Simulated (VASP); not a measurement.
# WS2 in VASP: single point with PBEsol+D3(BJ)

Aim: the single point of WS2 with PBEsol+D3(BJ).

All numbers are computed with VASP 6.6.1; they aren't measurements. Logs are shortened: lines on timing, memory, paths and dates and some standing lists are left out, and cuts for length are marked.

### Step 1. The cell of the first run

The cell holds a slab with vacuum, 3 atoms: a = 3.151 Å, b = 3.151 Å, c = 21.340 Å, α = 90.00°, β = 90.00°, γ = 120.00°.

### Step 2. Single point, PBEsol+D3(BJ)

INCAR reads:

```
PREC = Accurate
ENCUT = 400
EDIFF = 1E-6
ISMEAR = 0
SIGMA = 0.04
LREAL = F
LASPH = T
NELM = 120
ALGO = Normal
ISIF = 2
LWAVE = F
LCHARG = T
LDIPOL = T
IDIPOL = 3
DIPOL = 0.5 0.5 0.430
GGA = PS
IVDW = 12
LELF = T
LVHAR = T
LVACPOTAV = T
NBANDS = 20
GGA_COMPAT = F
NELMDL = -8
```

KPOINTS reads:

```
regular mesh
0
Gamma
  12 12 1
```

POSCAR reads:

```
WS2
1.0
    3.1512734895      0.0000000000      0.0000000000
   -1.5756367447      2.7290828962      0.0000000000
    0.0000000000      0.0000000000     21.3400000000
S W
2 1
Direct
    0.6666666667      0.3333333333      0.3567153123
    0.6666666667      0.3333333333      0.5030965555
    0.3333333333      0.6666666667      0.4299499772
```

Potentials or basis: VASP PAW PBE potentials, release 64 (S, W_sv).

Command:

```console
$ cat potpaw_PBE.64/S/POTCAR potpaw_PBE.64/W_sv/POTCAR > POTCAR
$ mpirun -np 1 vasp_std > vasp.out
```

OUTCAR:

```text
PREC = Accurate
   ENCUT = 400
   EDIFF = 1E-6
   ISMEAR = 0
   LREAL = F
   LASPH = T
   NELM = 120
   ISIF = 2
   GGA = PS
   IVDW = 12
   NELMDL = -8
 IVDW          = 12

 ion  position               nearest neighbor table
   1  0.667  0.333  0.357-   3 2.40   3 2.40   3 2.40
   2  0.667  0.333  0.503-   3 2.40   3 2.40   3 2.40
   3  0.333  0.667  0.430-   2 2.40   2 2.40   2 2.40   1 2.40   1 2.40   1 2.40

  LATTYP: Found a hexagonal cell.
 ALAT       =     3.1512734895
 C/A-ratio  =     6.7718654287

  Lattice vectors:

 A1 = (   3.1512734895,   0.0000000000,   0.0000000000)
 A2 = (  -1.5756367447,   2.7290828962,   0.0000000000)
 A3 = (   0.0000000000,   0.0000000000,  21.3400000000)

Analysis of symmetry for initial positions (statically):
=====================================================================
 Subroutine PRICEL returns:
 Original cell was already a primitive cell.

 Routine SETGRP: Setting up the symmetry group for a
 hexagonal supercell.

 Subroutine GETGRP returns: Found  6 space group operations
 (whereof  6 operations were pure point group operations)
 out of a pool of 24 trial point group operations.

The static configuration has the point symmetry C_3v.

Analysis of symmetry for dynamics (positions and initial velocities):
=====================================================================
 Subroutine PRICEL returns:
 Original cell was already a primitive cell.

 Routine SETGRP: Setting up the symmetry group for a
 hexagonal supercell.

 Subroutine GETGRP returns: Found  6 space group operations
 (whereof  6 operations were pure point group operations)
 out of a pool of 24 trial point group operations.

The dynamic configuration has the point symmetry C_3v.

 Subroutine INISYM returns: Found  6 space group operations
 (whereof  6 operations are pure point group operations),
 and found     1 'primitive' translations

----------------------------------------------------------------------------------------

                                     Primitive cell

  volume of cell :     183.5258

  direct lattice vectors                    reciprocal lattice vectors
     3.151273489  0.000000000  0.000000000     0.317332026  0.183211730  0.000000000
    -1.575636745  2.729082896  0.000000000     0.000000000  0.366423461  0.000000000
     0.000000000  0.000000000 21.340000000     0.000000000  0.000000000  0.046860356

  length of vectors
     3.151273489  3.151273489 21.340000000     0.366423461  0.366423461  0.046860356

  position of ions in fractional coordinates (direct lattice)
     0.666666667  0.333333333  0.356715312
     0.666666667  0.333333333  0.503096556
     0.333333333  0.666666667  0.429949977

  ion indices of the primitive-cell ions
   primitive index   ion index
                 1           1
                 2           2
                 3           3

----------------------------------------------------------------------------------------

 KPOINTS: regular mesh

Automatic generation of k-mesh.
 Grid dimensions read from file:
 generate k-points for:   12   12    1

 Generating k-lattice:

  Cartesian coordinates                     Fractional coordinates (reciprocal lattice)
     0.026444335  0.015267644  0.000000000     0.083333333  0.000000000  0.000000000
     0.000000000  0.030535288  0.000000000     0.000000000  0.083333333  0.000000000
     0.000000000  0.000000000  0.046860356     0.000000000  0.000000000  1.000000000

  Length of vectors
     0.030535288  0.030535288  0.046860356

  Shift w.r.t. Gamma in fractional coordinates (k-lattice)
     0.000000000  0.000000000  0.000000000

 Subroutine IBZKPT returns following result:
 ===========================================

 Found     19 irreducible k-points:

 Following reciprocal coordinates:
            Coordinates               Weight
  0.000000  0.000000  0.000000      1.000000
  0.083333 -0.000000  0.000000      6.000000
  0.166667 -0.000000  0.000000      6.000000
  0.250000  0.000000  0.000000      6.000000
  0.333333  0.000000  0.000000      6.000000
  0.416667  0.000000  0.000000      6.000000
[... 11 lines left out ...]
  0.333333  0.250000  0.000000     12.000000
  0.333333  0.333333  0.000000      2.000000
   k-points           NKPTS =     19   k-points in BZ     NKDIM =     19   number of bands    NBANDS=     20
   number of dos      NEDOS =    301   number of ions     NIONS =      3
   total plane-waves  NPLWV =  80640
   dimension x,y,z NGX =    24 NGY =   24 NGZ =  140
   dimension x,y,z NGXF=    48 NGYF=   48 NGZF=  280
   ions per type =               2   1
   NGX,Y,Z   is equivalent  to a cutoff of  12.66, 12.66, 10.91 a.u.
   NGXF,Y,Z  is equivalent  to a cutoff of  25.32, 25.32, 21.81 a.u.
 SYSTEM =  unknown system
   PREC   = accura    normal or accurate (medium, high low for compatibility)
   ISTART =      0    job   : 0-new  1-cont  2-samecut
   ICHARG =      2    charge: 1-file 2-atom 10-const
   ISPIN  =      1    spin polarized calculation?
   LNONCOLLINEAR =      F non collinear calculations
   LSORBIT =      F    spin-orbit coupling
   LASPH  =      T    aspherical Exc in radial PAW
   ENCUT  =  400.0 eV  29.40 Ry    5.42 a.u.   5.14  5.14 34.80*2*pi/ulx,y,z
   NELM   =    120;   NELMIN=  2; NELMDL= -8     # of ELM steps
   EDIFF  = 0.1E-05   stopping-criterion for ELM
   LREAL  =      F    real-space projection
   EDIFFG = 0.1E-04   stopping-criterion for IOM
   NSW    =      0    number of steps for IOM
   IBRION =     -1    ionic relax: 0-MD 1-quasi-New 2-CG
   NFREE  =      0    steps in history (QN), initial steepest desc. (CG)
   ISIF   =      2    stress and relaxation
   ISYM   =      2    0-nonsym 1-usesym 2-fastsym
   POTIM  = 0.5000    time-step for ionic-motion
   TEBEG  =    0.0;   TEEND  =   0.0 temperature during run
   PSTRESS=    0.0 pullay stress
   NELECT =      26.0000    total number of electrons
   NUPDOWN=      -1.0000    fix difference up-down
   EMIN   =  10.00;   EMAX   =-10.00  energy-range for DOS
   EFERMI =   0.00;   METHOD = LEGACY
   ISMEAR =     0;   SIGMA  =   0.04  broadening in eV -4-tet -1-fermi 0-gaus
   EFERMI_NEDOS =   21; number of points for ismear=-14 and -15
   IALGO  =     38    algorithm
   IMIX   =      4    mixing-type and parameters
     AMIX     =   0.40;   BMIX     =  1.00
     AMIX_MAG =   1.60;   BMIX_MAG =  1.00
  volume/ion in A,a.u.               =      61.18       412.83
  Fermi-wavevector in a.u.,A,eV,Ry     =   0.853428  1.612745  9.909658  0.728339
  Thomas-Fermi vector in A             =   1.969869
   LORBIT       =      0    0 simple, 1 ext, 2 COOP (PROOUT), +10 PAW based schemes
   GGA     = PS    functional components
   LHFCALC =     F    Hartree Fock is set to
   AEXX    =    0.0000 exact exchange contribution
   IVDW    =    12    specifies the selected vdW correction
   LEPSILON=     F    determine dielectric tensor
   LRPA    =     F    only Hartree local field effects (RPA)
 non-spin polarized calculation
 Gauss-broadening in eV      SIGMA  =   0.04
  energy-cutoff  :      400.00
  volume of cell :      183.53
 maximum number of plane-waves:      3355
 NGX is ok and might be reduce to    24
   NGX = 11   NGY = 11   NGZ = 69

 dipolmoment           0.000000      0.000000     -0.000068 electrons x Angstroem

 number of electron      25.9999998 magnetization

 dipolmoment           0.000000      0.000000      0.000052 electrons x Angstroem

 Free energy of the ion-electron system (eV)
  ---------------------------------------------------
  ext. energy  EPLUGINS =         0.00000000
  ---------------------------------------------------
  free energy    TOTEN  =       -25.24739503 eV

  energy without entropy =      -25.24739503  energy(sigma->0) =      -25.24739503

 E-fermi :  -1.9243     XC(G=0):  -3.6827

 val. band max:       -2.1069275087   @ k =   0.3333   0.3333   0.0000
 cond. band min:      -0.1996198831   @ k =   0.3333   0.3333   0.0000
 fundamental gap:      1.9073076256
 Fermi energy:        -1.9243352167

 k-point     1 :       0.0000    0.0000    0.0000
  band No.  band energies     occupation
      1     -76.0121      2.00000
      2     -40.2867      2.00000
      3     -40.0995      2.00000
      4     -40.0995      2.00000
      5     -16.9901      2.00000
      6     -15.2819      2.00000
[... 12 lines left out ...]
     19       3.3521      0.00000
     20       3.5129      0.00000

 k-point     2 :       0.0833   -0.0000    0.0000
  band No.  band energies     occupation
      1     -76.0108      2.00000
      2     -40.2821      2.00000
      3     -40.1252      2.00000
      4     -40.1054      2.00000
      5     -16.8695      2.00000
      6     -15.2381      2.00000
[... 12 lines left out ...]
     19       3.4926      0.00000
     20       3.8451      0.00000

 k-point     3 :       0.1667   -0.0000    0.0000
  band No.  band energies     occupation
      1     -76.0072      2.00000
      2     -40.2694      2.00000
      3     -40.1950      2.00000
      4     -40.1216      2.00000
      5     -16.5259      2.00000
      6     -15.1138      2.00000
[... 12 lines left out ...]
     19       3.8999      0.00000
     20       4.4121      0.00000

 k-point     4 :       0.2500    0.0000    0.0000
  band No.  band energies     occupation
      1     -76.0023      2.00000
      2     -40.2890      2.00000
      3     -40.2519      2.00000
      4     -40.1437      2.00000
      5     -16.0144      2.00000
      6     -14.9308      2.00000
[... 314 lines left out ...]
 k-point    18 :       0.3333    0.2500    0.0000
  band No.  band energies     occupation
      1     -75.9908      2.00000
      2     -40.4085      2.00000
      3     -40.2962      2.00000
      4     -40.2104      2.00000
      5     -14.4948      2.00000
      6     -14.3673      2.00000
[... 12 lines left out ...]
     19       5.7244      0.00000
     20       7.0834      0.00000

 k-point    19 :       0.3333    0.3333    0.0000
  band No.  band energies     occupation
      1     -75.9901      2.00000
      2     -40.3789      2.00000
      3     -40.3414      2.00000
      4     -40.2081      2.00000
      5     -14.3947      2.00000
      6     -14.3219      2.00000
[... 12 lines left out ...]
     19       5.0731      0.00000
     20       7.2716      0.00000

------------------------ aborting loop because EDIFF is reached ----------------------------------------

 Edisp (eV)   -0.74504

 E8    (eV) :    -0.5018

  FORCE on cell =-STRESS in cart. coord.  units (eV):
  Direction    XX          YY          ZZ          XY          YZ          ZX
  --------------------------------------------------------------------------------------
  -------------------------------------------------------------------------------------
  Total      -0.82517    -0.82517     0.06647    -0.00000     0.00000     0.00000
  in kB      -7.20369    -7.20369     0.58027    -0.00000     0.00000     0.00000
  external pressure =       -4.61 kB  Pullay stress =        0.00 kB

 VOLUME and BASIS-vectors are now :
 -----------------------------------------------------------------------------
  energy-cutoff  :      400.00
  volume of cell :      183.53
      direct lattice vectors                 reciprocal lattice vectors
     3.151273489  0.000000000  0.000000000     0.317332026  0.183211730  0.000000000
    -1.575636745  2.729082896  0.000000000     0.000000000  0.366423461  0.000000000
     0.000000000  0.000000000 21.340000000     0.000000000  0.000000000  0.046860356

 POSITION                                       TOTAL-FORCE (eV/Angst)
 -----------------------------------------------------------------------------------
      1.57564      0.90969      7.61230         0.000000      0.000000     -0.015356
      1.57564      0.90969     10.73608         0.000000     -0.000000      0.047040
     -0.00000      1.81939      9.17513        -0.000000      0.000000     -0.031684
 -----------------------------------------------------------------------------------
    total drift:                               -0.000000     -0.000000      0.000360

  FREE ENERGIE OF THE ION-ELECTRON SYSTEM (eV)
  ---------------------------------------------------
  free  energy   TOTEN  =       -25.9924369244 eV

  energy  without entropy=      -25.9924369244  energy(sigma->0) =      -25.99243692

 vacuum level on the upper side and lower side of the slab         3.613         3.612
```

Wall time 2.1 min (1 thread of Intel Xeon 8481C, shared host); peak memory 0.29 GiB.

What came out:

- Free energy: -25.9924 eV
- Largest force: 0.047 eV/Å
- Band gap on the k mesh: 1.91 eV
- Dispersion energy per atom: -0.248 eV

Forces in eV/Å, atoms in the order of the input:
```
S    0.000  0.000 -0.015
S    0.000  0.000  0.047
W    0.000  0.000 -0.032
```

Caveat: the PAW data sets were made with another functional, which shifts forces and pressure a little; spin-orbit coupling is left out, which moves the levels of the heavy elements.
